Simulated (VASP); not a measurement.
Input of a VASP 6.6.1 run:

File INCAR:

```
PREC     = Accurate       # precision mode
ENCUT    = 520            # plane-wave cutoff, eV
EDIFF    = 1E-7           # SCF threshold, eV
ISMEAR   = 0              # smearing method
SIGMA    = 0.2            # smearing width, eV
LREAL    = F              # projectors in reciprocal space
LASPH    = T              # aspherical terms in the spheres
NELM     = 80             # most SCF steps
ALGO     = Normal         # electronic algorithm
ISIF     = 2              # what is computed and relaxed
LWAVE    = F              # write WAVECAR
LCHARG   = F              # write CHGCAR
GGA      = PE             # functional
NBANDS   = 36             # bands
```

The input KPOINTS:

```
regular mesh
0
Gamma
  6 6 4
```

The input POSCAR:

```
LaHfO
1.0
   -3.7200965645     -0.0000005896     -0.0023253772
   -0.0026049329     -0.0010029570     -4.3034148271
   -0.0000611450     -7.4259794914     -0.0018970980
La Hf O
2 2 2
Direct
    0.4998600025      0.4998590496      0.7499922168
    0.5001627136      0.5001627790      0.2499459182
    1.0001344246      0.0002573374      0.9992284095
    0.9998085353     -0.0002261368      0.5007735137
    1.0004619814      0.5002886762      1.0000741413
    0.9995723427      0.4996582947      0.4999858005
```

Potentials or basis: VASP PAW PBE potentials, release 64 (La, Hf_pv, O).

The run is started by

```bash
$ cat potpaw_PBE.64/La/POTCAR potpaw_PBE.64/Hf_pv/POTCAR potpaw_PBE.64/O/POTCAR > POTCAR
$ mpirun -np 1 vasp_std > vasp.out
```

Task: Predict the largest force.

Result: 0.014 eV/Å.

Task: Estimate the pressure.

Result: -0.6 GPa.

Stress tensor (GPa, compression positive):
```
-0.26  0.00 -0.07
 0.00 -0.22 -0.03
-0.07 -0.03 -1.39
```

The PBE single point behind this (6 atoms in its input) needed 5.8 min of wall time on one MPI rank of Intel Xeon Platinum 8488C (Sapphire Rapids). The host was shared, so the time is rough.
